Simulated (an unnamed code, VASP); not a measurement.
## SbSeBr3 in VASP and in the unnamed code

Contents of INCAR:

```
SYSTEM = SbSeBr3
PREC = Accurate ; ENCUT = 600
EDIFF = 1E-7 ; ISMEAR = 0
SIGMA = 0.1 ; LREAL = .FALSE.
LASPH = .TRUE. ; NELM = 80
ALGO = Normal ; ISIF = 3
LWAVE = .FALSE. ; LCHARG = .FALSE.
GGA = PE ; IBRION = 2
NSW = 100 ; EDIFFG = -0.01
```

Contents of KPOINTS:

```
regular mesh
0
G
  6 6 6
  0 0 0
```

Contents of POSCAR:

```
SbSeBr3
1.0
    3.7835815700      2.1844518400      3.0901465900
   -3.7835815700      2.1844518400      3.0901465900
    0.0000000000     -4.3689036800      3.0901465900
Sb Se Br
1 1 3
Direct
    0.0095460800      0.0095460800      0.0095460800
    0.5119105300      0.5119105300      0.5119105300
    0.5126222100      0.0122175500      0.5126222100
    0.5126222100      0.5126222100      0.0122175500
    0.0122175500      0.5126222100      0.5126222100
```

Input for the unnamed code:

```yaml
crystal:
  lattice:
    - [3.78358157, 2.18445184, 3.09014659]
    - [-3.78358157, 2.18445184, 3.09014659]
    - [0.0, -4.36890368, 3.09014659]
  atoms:
    - { symbol: Sb, position: [0.00954608, 0.00954608, 0.00954608] }
    - { symbol: Se, position: [0.51191053, 0.51191053, 0.51191053] }
    - { symbol: Br, position: [0.51262221, 0.01221755, 0.51262221] }
    - { symbol: Br, position: [0.51262221, 0.51262221, 0.01221755] }
    - { symbol: Br, position: [0.01221755, 0.51262221, 0.51262221] }
basis:
  ecutwfc: 420
kpoints:
  mp_grid: { grid: [6, 6, 6] }
hamiltonian:
  xc: pbe
scf:
  occupations: { method: gaussian, width: 0.1 }
output:
  forces: true
  stress: true
  eigenvalues: true
  write_density: true
  write_potential: true
  elf: true
  volumetric_format: npy
relax:
  adjacent_minimum: "off"
  f_tol: 0.01
  max_steps: 80
  cell: { stress_tol: 0.05 }
```

Change from the starting cell: species swapped into the MnTlF3 type (R3m, No. 160).

Alike in both runs: task relaxation of cell and atoms; functional PBE; k mesh 6 × 6 × 6; occupations gaussian, width 0.1 eV; no spin polarisation.

|  | VASP | unnamed code |
| --- | --- | --- |
| version | VASP 6.6.1 | unnamed code |
| potentials or method | VASP PAW PBE potentials, release 64 (Sb, Se, Br), cutoff 600 eV | scalar-relativistic, plane waves, PAW |
| valence electrons in the cell | 32 | 52 |

|  | VASP | unnamed code | unnamed code less VASP |
| --- | --- | --- | --- |
| gap on the k mesh at the Fermi level, each at its own relaxed structure (eV) | 0.12 | 0.14 | +0.012 |
| relaxed volume (Å³/atom) | 62.35 | 62.41 | +0.058 |
| relaxed length of the cell vector where the two differ most in proportion (Å) | 6.789 | 6.790 | +0.0015 |

VASP's potentials hold 32 valence electrons a cell and the unnamed code's 52, so a difference there can come from the potentials and not from the codes. The unnamed code's warnings: xc potential rough in thin density.

Spin-orbit coupling is off throughout. Noted on VASP's run: the volume moved by over 15 %.

How long it took:

- unnamed code: 17 min of wall time on 1 thread of an Arm Neoverse V2, started by `dft run input.yaml --threads 1 --pin off --max-ram 2560MiB --backend cpu --events-out ev --progress --plain --runs-dir out`.

Each time is that of a single run on a host shared with other jobs, which can slow it. The unnamed code's time covers its whole relaxation, of 46 steps. The unnamed code was a development build. These times show the scale of the cost.
